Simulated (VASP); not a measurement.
# Ta2NbN3 (P-62m) in VASP: further runs

The runs below take Ta2NbN3 through single point, relaxation of cell and atoms, with PBE.

Program: VASP 6.6.1. These are calculated values, not measurements. Logs are shortened: lines on timing, memory, paths and dates and some standing lists are left out, and cuts for length are marked.

### 1 The cell of the first run

Symmetry: P-62m, No. 189, hexagonal system. The conventional cell has a = 5.113 Å, b = 5.113 Å, c = 2.903 Å, α = 90.00°, β = 90.00°, γ = 120.00°. Ta (site symmetry -6) has 6 N at 2.23 Å and 5 Ta at 2.90 to 2.95 Å and 3 Nb at 2.95 Å within 3.0 Å. Within 3.0 Å of Nb (site symmetry -62m) lie 6 N at 2.26 Å and 2 Nb at 2.90 Å and 6 Ta at 2.95 Å. Within 3.1 Å of N (site symmetry m2m) lie 4 Ta at 2.23 Å and 2 Nb at 2.26 Å and 8 N at 2.90 to 3.00 Å.

### 2 Single point, PBE

Input file INCAR:

```
PREC = Accurate
ENCUT = 600
EDIFF = 1E-6
ISMEAR = 0
SIGMA = 0.15
LREAL = F
LASPH = T
NELM = 120
ALGO = Normal
ISIF = 2
LWAVE = F
LCHARG = T
GGA = PE
LELF = T
LVHAR = T
NBANDS = 34
GGA_COMPAT = F
```

Input file KPOINTS:

```
regular mesh
0
Gamma
  3 3 4
```

Input file POSCAR:

```
Ta2NbN3
1.0
    5.1127844300      0.0000000028      0.0000000000
   -2.5563922175      4.4278011991      0.0000000000
    0.0000000000      0.0000000000      2.9029695276
Ta Nb N
2 1 3
Direct
    0.6666666667      0.3333333333      0.0000000000
    0.3333333333      0.6666666667      0.0000000000
    0.0000000000      0.0000000000      0.0000000000
    0.3389136756      0.0000000000      0.5000000000
    0.6610863244      0.6610863244      0.5000000000
    0.0000000000      0.3389136756      0.5000000000
```

Potentials or basis: VASP PAW PBE potentials, release 64 (Ta_pv, Nb_sv, N).

Command:

```bash
$ cat potpaw_PBE.64/Ta_pv/POTCAR potpaw_PBE.64/Nb_sv/POTCAR potpaw_PBE.64/N/POTCAR > POTCAR
$ mpirun -np 1 vasp_std > vasp.out
```

OUTCAR:

```text
PREC = Accurate
   ENCUT = 600
   EDIFF = 1E-6
   ISMEAR = 0
   LREAL = F
   LASPH = T
   NELM = 120
   ISIF = 2
   GGA = PE

 ion  position               nearest neighbor table
   1  0.667  0.333  0.000-   6 2.23   6 2.23   4 2.23   4 2.23   5 2.23   5 2.23   2 2.95   3 2.95
                             2 2.95   3 2.95   3 2.95   2 2.95
   2  0.333  0.667  0.000-   4 2.23   4 2.23   6 2.23   6 2.23   5 2.23   5 2.23   1 2.95   3 2.95
                             1 2.95   3 2.95   3 2.95   1 2.95
   3  0.000  0.000  0.000-   4 2.26   4 2.26   5 2.26   5 2.26   6 2.26   6 2.26   1 2.95   2 2.95
                             1 2.95   2 2.95   1 2.95   2 2.95
   4  0.339  0.000  0.500-   2 2.23   2 2.23   1 2.23   1 2.23   3 2.26   3 2.26
   5  0.661  0.661  0.500-   2 2.23   2 2.23   1 2.23   1 2.23   3 2.26   3 2.26
   6  0.000  0.339  0.500-   1 2.23   1 2.23   2 2.23   2 2.23   3 2.26   3 2.26

  LATTYP: Found a hexagonal cell.
 ALAT       =     5.1127844300
 C/A-ratio  =     0.5677864121

  Lattice vectors:

 A1 = (   5.1127844300,   0.0000000028,   0.0000000000)
 A2 = (  -2.5563922175,   4.4278011991,   0.0000000000)
 A3 = (   0.0000000000,   0.0000000000,   2.9029695276)

Analysis of symmetry for initial positions (statically):
=====================================================================
 Subroutine PRICEL returns:
 Original cell was already a primitive cell.

 Routine SETGRP: Setting up the symmetry group for a
 hexagonal supercell.

 Subroutine GETGRP returns: Found 12 space group operations
 (whereof 12 operations were pure point group operations)
 out of a pool of 24 trial point group operations.

The static configuration has the point symmetry D_3h.

Analysis of symmetry for dynamics (positions and initial velocities):
=====================================================================
 Subroutine PRICEL returns:
 Original cell was already a primitive cell.

 Routine SETGRP: Setting up the symmetry group for a
 hexagonal supercell.

 Subroutine GETGRP returns: Found 12 space group operations
 (whereof 12 operations were pure point group operations)
 out of a pool of 24 trial point group operations.

The dynamic configuration has the point symmetry D_3h.

 Subroutine INISYM returns: Found 12 space group operations
 (whereof 12 operations are pure point group operations),
 and found     1 'primitive' translations

----------------------------------------------------------------------------------------

                                     Primitive cell

  volume of cell :      65.7186

  direct lattice vectors                    reciprocal lattice vectors
     5.112784430  0.000000003  0.000000000     0.195588141  0.112922866  0.000000000
    -2.556392218  4.427801199  0.000000000    -0.000000000  0.225845731  0.000000000
     0.000000000  0.000000000  2.902969528     0.000000000  0.000000000  0.344474853

  length of vectors
     5.112784430  5.112784430  2.902969528     0.225845731  0.225845731  0.344474853

  position of ions in fractional coordinates (direct lattice)
     0.666666667  0.333333333  0.000000000
     0.333333333  0.666666667  0.000000000
     0.000000000  0.000000000  0.000000000
     0.338913676  0.000000000  0.500000000
     0.661086324  0.661086324  0.500000000
     0.000000000  0.338913676  0.500000000

  ion indices of the primitive-cell ions
   primitive index   ion index
                 1           1
                 2           2
                 3           3
                 4           4
                 5           5
                 6           6

----------------------------------------------------------------------------------------

 KPOINTS: regular mesh

Automatic generation of k-mesh.
 Grid dimensions read from file:
 generate k-points for:    3    3    4

 Generating k-lattice:

  Cartesian coordinates                     Fractional coordinates (reciprocal lattice)
     0.065196047  0.037640955  0.000000000     0.333333333  0.000000000  0.000000000
    -0.000000000  0.075281910  0.000000000     0.000000000  0.333333333  0.000000000
     0.000000000  0.000000000  0.086118713     0.000000000  0.000000000  0.250000000

  Length of vectors
     0.075281910  0.075281910  0.086118713

  Shift w.r.t. Gamma in fractional coordinates (k-lattice)
     0.000000000  0.000000000  0.000000000

 Subroutine IBZKPT returns following result:
 ===========================================

 Found      9 irreducible k-points:

 Following reciprocal coordinates:
            Coordinates               Weight
  0.000000  0.000000  0.000000      1.000000
  0.333333  0.000000  0.000000      6.000000
  0.333333  0.333333  0.000000      2.000000
  0.000000  0.000000  0.250000      2.000000
  0.333333  0.000000  0.250000     12.000000
  0.333333  0.333333  0.250000      4.000000
  0.000000  0.000000  0.500000      1.000000
  0.333333  0.000000  0.500000      6.000000
  0.333333  0.333333  0.500000      2.000000
   k-points           NKPTS =      9   k-points in BZ     NKDIM =      9   number of bands    NBANDS=     34
   number of dos      NEDOS =    301   number of ions     NIONS =      6
   total plane-waves  NPLWV =  42336
   dimension x,y,z NGX =    42 NGY =   42 NGZ =   24
   dimension x,y,z NGXF=    84 NGYF=   84 NGZF=   48
   ions per type =               2   1   3
   NGX,Y,Z   is equivalent  to a cutoff of  13.66, 13.66, 13.74 a.u.
   NGXF,Y,Z  is equivalent  to a cutoff of  27.31, 27.31, 27.49 a.u.
 SYSTEM =  unknown system
   PREC   = accura    normal or accurate (medium, high low for compatibility)
   ISTART =      0    job   : 0-new  1-cont  2-samecut
   ICHARG =      2    charge: 1-file 2-atom 10-const
   ISPIN  =      1    spin polarized calculation?
   LNONCOLLINEAR =      F non collinear calculations
   LSORBIT =      F    spin-orbit coupling
   LASPH  =      T    aspherical Exc in radial PAW
   ENCUT  =  600.0 eV  44.10 Ry    6.64 a.u.  10.21 10.21  5.80*2*pi/ulx,y,z
   NELM   =    120;   NELMIN=  2; NELMDL= -5     # of ELM steps
   EDIFF  = 0.1E-05   stopping-criterion for ELM
   LREAL  =      F    real-space projection
   EDIFFG = 0.1E-04   stopping-criterion for IOM
   NSW    =      0    number of steps for IOM
   IBRION =     -1    ionic relax: 0-MD 1-quasi-New 2-CG
   NFREE  =      0    steps in history (QN), initial steepest desc. (CG)
   ISIF   =      2    stress and relaxation
   ISYM   =      2    0-nonsym 1-usesym 2-fastsym
   POTIM  = 0.5000    time-step for ionic-motion
   TEBEG  =    0.0;   TEEND  =   0.0 temperature during run
   PSTRESS=    0.0 pullay stress
   NELECT =      50.0000    total number of electrons
   NUPDOWN=      -1.0000    fix difference up-down
   EMIN   =  10.00;   EMAX   =-10.00  energy-range for DOS
   EFERMI =   0.00;   METHOD = LEGACY
   ISMEAR =     0;   SIGMA  =   0.15  broadening in eV -4-tet -1-fermi 0-gaus
   EFERMI_NEDOS =   21; number of points for ismear=-14 and -15
   IALGO  =     38    algorithm
   IMIX   =      4    mixing-type and parameters
     AMIX     =   0.40;   BMIX     =  1.00
     AMIX_MAG =   1.60;   BMIX_MAG =  1.00
  volume/ion in A,a.u.               =      10.95        73.92
  Fermi-wavevector in a.u.,A,eV,Ry     =   1.494521  2.824236 30.389895  2.233594
  Thomas-Fermi vector in A             =   2.606784
   LORBIT       =      0    0 simple, 1 ext, 2 COOP (PROOUT), +10 PAW based schemes
   GGA     = PE    functional components
   LHFCALC =     F    Hartree Fock is set to
   AEXX    =    0.0000 exact exchange contribution
   IVDW    =     0    specifies the selected vdW correction
   LEPSILON=     F    determine dielectric tensor
   LRPA    =     F    only Hartree local field effects (RPA)
 non-spin polarized calculation
 Gauss-broadening in eV      SIGMA  =   0.15
  energy-cutoff  :      600.00
  volume of cell :       65.72
 maximum number of plane-waves:      2220
 NGX is ok and might be reduce to    42

 number of electron      50.0000001 magnetization

 Free energy of the ion-electron system (eV)
  ---------------------------------------------------
  ext. energy  EPLUGINS =         0.00000000
  ---------------------------------------------------
  free energy    TOTEN  =       -65.70116947 eV

  energy without entropy =      -65.69595818  energy(sigma->0) =      -65.69856383

 E-fermi :   9.6385     XC(G=0): -13.2316

 val. band max:        9.6338122487   @ k =   0.0000   0.0000   0.0000
 cond. band min:      10.2382444025   @ k =   0.0000   0.0000   0.2500
 fundamental gap:      0.6044321538
 Fermi energy:         9.6385083703

 k-point     1 :       0.0000    0.0000    0.0000
  band No.  band energies     occupation
      1     -45.9473      2.00000
      2     -25.7603      2.00000
      3     -25.7603      2.00000
      4     -25.3342      2.00000
      5     -25.3342      2.00000
      6     -25.2685      2.00000
[... 26 lines left out ...]
     33      13.0004      0.00000
     34      13.0083      0.00000

 k-point     2 :       0.3333    0.0000    0.0000
  band No.  band energies     occupation
      1     -45.9476      2.00000
      2     -25.8158      2.00000
      3     -25.6973      2.00000
      4     -25.3814      2.00000
      5     -25.2781      2.00000
      6     -25.2459      2.00000
[... 26 lines left out ...]
     33      13.5111      0.00000
     34      14.0746      0.00000

 k-point     3 :       0.3333    0.3333    0.0000
  band No.  band energies     occupation
      1     -45.9478      2.00000
      2     -25.8167      2.00000
      3     -25.5586      2.00000
      4     -25.5586      2.00000
      5     -25.2395      2.00000
      6     -25.2156      2.00000
[... 26 lines left out ...]
     33      13.6449      0.00000
     34      13.9747      0.00000
[... 149 lines left out ...]
 k-point     8 :       0.3333    0.0000    0.5000
  band No.  band energies     occupation
      1     -45.8529      2.00000
      2     -26.0516      2.00000
      3     -25.9413      2.00000
      4     -25.6747      2.00000
      5     -25.5667      2.00000
      6     -25.2800      2.00000
[... 26 lines left out ...]
     33      14.4009      0.00000
     34      14.8529      0.00000

 k-point     9 :       0.3333    0.3333    0.5000
  band No.  band energies     occupation
      1     -45.8531      2.00000
      2     -25.9959      2.00000
      3     -25.9959      2.00000
      4     -25.6769      2.00000
      5     -25.4390      2.00000
      6     -25.4390      2.00000
[... 26 lines left out ...]
     33      14.5603      0.00000
     34      14.5616      0.00000

------------------------ aborting loop because EDIFF is reached ----------------------------------------

  FORCE on cell =-STRESS in cart. coord.  units (eV):
  Direction    XX          YY          ZZ          XY          YZ          ZX
  --------------------------------------------------------------------------------------
  -------------------------------------------------------------------------------------
  Total       -0.0696566     -0.0696566     -0.0170567      0.0000000     -0.0000000      0.0000000
  in kB       -1.6981849     -1.6981849     -0.4158306      0.0000000     -0.0000000      0.0000000
  external PRESSURE =      -1.2707335 kB  Pullay stress =       0.0000000 kB

 VOLUME and BASIS-vectors are now :
 -----------------------------------------------------------------------------
  energy-cutoff  :      600.00
  volume of cell :       65.72
      direct lattice vectors                 reciprocal lattice vectors
     5.112784430  0.000000003  0.000000000     0.195588141  0.112922866  0.000000000
    -2.556392218  4.427801199  0.000000000    -0.000000000  0.225845731  0.000000000
     0.000000000  0.000000000  2.902969528     0.000000000  0.000000000  0.344474853

 POSITION                                       TOTAL-FORCE (eV/Angst)
 -----------------------------------------------------------------------------------
      2.55639      1.47593      0.00000        -0.000000     -0.000000      0.000000
     -0.00000      2.95187      0.00000        -0.000000     -0.000000      0.000000
      0.00000      0.00000      0.00000        -0.000000     -0.000000      0.000000
      1.73279      0.00000      1.45148        -0.086742     -0.000000      0.000000
      1.69000      2.92716      1.45148         0.043371      0.075121      0.000000
     -0.86640      1.50064      1.45148         0.043371     -0.075121      0.000000
 -----------------------------------------------------------------------------------
    total drift:                               -0.000000     -0.000000      0.000000

  FREE ENERGIE OF THE ION-ELECTRON SYSTEM (eV)
  ---------------------------------------------------
  free  energy   TOTEN  =       -65.7011694745 eV

  energy  without entropy=      -65.6959581797  energy(sigma->0) =      -65.69856383
```

Wall time 34 s (1 thread of AMD EPYC (Zen 3), shared host); peak memory 0.17 GiB.

Results:

```
Free energy            : -65.7012 eV
Pressure               : -0.1 GPa
Largest force          : 0.087 eV/Å
Band gap on the k mesh : zero (bands 25 and 26 overlap by 0.22 eV)
```

Forces in eV/Å, atoms in the order of the input:
```
Ta   0.000  0.000  0.000
Ta   0.000  0.000  0.000
Nb   0.000  0.000  0.000
N   -0.087  0.000  0.000
N    0.043  0.075  0.000
N    0.043 -0.075  0.000
```

Caveat: the k points lie up to 0.54 Å⁻¹ apart; spin-orbit coupling is left out, which moves the levels of the heavy elements.

### 3 Relaxation of cell and atoms, PBE

This run uses another cell than the first one, of 11.52 Å³/atom.

Input file INCAR:

```
PREC = Accurate
ENCUT = 600
EDIFF = 1E-7
ISMEAR = 0
SIGMA = 0.15
LREAL = F
LASPH = T
NELM = 120
ALGO = Normal
ISIF = 3
LWAVE = F
LCHARG = F
GGA = PE
IBRION = 2
NSW = 36
EDIFFG = -0.08
GGA_COMPAT = F
NELMIN = 4
```

Input file KPOINTS:

```
Automatic mesh
0
Gamma
  3 3 4
```

Input file POSCAR:

```
Ta2NbN3
1.0
    5.2063343100      0.0000000000      0.0000000000
   -2.6031671600      4.5088177700      0.0000000000
    0.0000000000      0.0000000000      2.9444826100
Ta Nb N
2 1 3
Direct
    0.6666666700      0.3333333300      0.0000000000
    0.3333333300      0.6666666700      0.0000000000
    0.0000000000      0.0000000000      0.0000000000
    0.3333330000      0.0000000000      0.5000000000
    0.6666670000      0.6666670000      0.5000000000
    0.0000000000      0.3333330000      0.5000000000
```

Potentials or basis: VASP PAW PBE potentials, release 64 (Ta_pv, Nb_sv, N).

Command:

```bash
$ cat potpaw_PBE.64/Ta_pv/POTCAR potpaw_PBE.64/Nb_sv/POTCAR potpaw_PBE.64/N/POTCAR > POTCAR
$ mpirun -np 1 vasp_std > vasp.out
```

It took 2.7 min on 1 thread of Intel Xeon 8481C, shared host; peak memory 0.22 GiB.

The run converged. Its results:

```
Free energy                           : -65.7075 eV
Relaxed volume                        : 10.96 Å³/atom
Relaxed cell                          : a = 5.115 Å, b = 5.115 Å, c = 2.904 Å, α = 90.00°, β = 90.00°, γ = 120.00°
Space group after relaxing (to 0.1 Å) : P-62m (No. 189)
Energy gained by relaxing             : 30.5 meV/atom
Ionic steps                           : 8
Pressure after relaxing               : -0.5 GPa
Band gap on the k mesh                : zero (bands 25 and 26 overlap by 0.22 eV)
```

Stress tensor (GPa, compression positive):
```
-0.58  0.00  0.00
 0.00 -0.58  0.00
 0.00  0.00 -0.44
```

The path:
```
step  energy change (eV)  largest force (eV/Å)  pressure (GPa)  volume (Å³)
   1              0.0000                0.3527          -15.12        69.12
   2              0.7219                0.0385           46.55        58.80
   3             -0.1750                0.2707           -0.43        65.76
   4             -0.1753                0.2670            0.15        65.64
   5             -0.1753                0.2648            0.49        65.58
   6             -0.1814                0.0860            0.39        65.57
   7             -0.1815                0.1025            0.39        65.57
   8             -0.1833                0.0019           -0.54        65.79
```

Final structure:
```
Ta Nb N
1.0
     5.11456    0.00000    0.00000
    -2.55728    4.42934    0.00000
     0.00000    0.00000    2.90394
Ta Nb N
2 1 3
Direct
  0.66667 0.33333 0.00000
  0.33333 0.66667 0.00000
  0.00000 0.00000 0.00000
  0.33779 0.00000 0.50000
  0.66221 0.66221 0.50000
  0.00000 0.33779 0.50000
```

Levels at points of the mesh, in eV from the Fermi level:
| k point | band 23 | band 24 | band 25 | band 26 | band 27 | band 28 |
| --- | --- | --- | --- | --- | --- | --- |
| (0.00, 0.00, 0.00) | -2.84 | 0.00 | 0.00 | 0.82 | 0.82 | 1.19 |
| (0.00, 0.00, 0.50) | -0.47 | -0.47 | -0.22 | -0.22 | 2.13 | 3.00 |

Caveat: the k points lie up to 0.54 Å⁻¹ apart in the final cell; spin-orbit coupling is left out, which moves the levels of the heavy elements.

The gap in the log of VASP goes by the Fermi energy; the results here count the filled bands.